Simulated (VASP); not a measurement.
Input of a VASP 6.6.1 run:

File INCAR:

```
PREC = Accurate
ENCUT = 500
EDIFF = 1E-6
ISMEAR = 0
SIGMA = 0.1
LREAL = F
LASPH = T
NELM = 120
ALGO = Normal
ISIF = 2
LWAVE = F
LCHARG = F
GGA = PE
NBANDS = 19
GGA_COMPAT = F
```

Contents of KPOINTS:

```
Automatic mesh
0
Gamma
  9 9 4
```

The input POSCAR:

```
Cd
1.0
    2.9584748202      0.0000000000      0.0000000000
   -1.4792374101      2.5621143508      0.0000000000
    0.0000000000      0.0000000000      5.8859279300
Cd
2
Direct
    0.3333333300      0.6666666700      0.2500000000
    0.6666666700      0.3333333300      0.7500000000
```

Potentials or basis: VASP PAW PBE potentials, release 64 (Cd).

Command:

```bash
$ cat potpaw_PBE.64/Cd/POTCAR > POTCAR
$ mpirun -np 1 vasp_std > vasp.out
```

(1) Predict the band gap on the k mesh.

(2) Estimate the pressure.

Results:

(1) zero (bands 12 and 13 overlap by 4.33 eV).

(2) 2.3 GPa.

The PBE single point behind this (2 atoms in its input) took 19 s on one MPI rank of Intel Xeon (Emerald Rapids). The host was shared, so the time is rough.
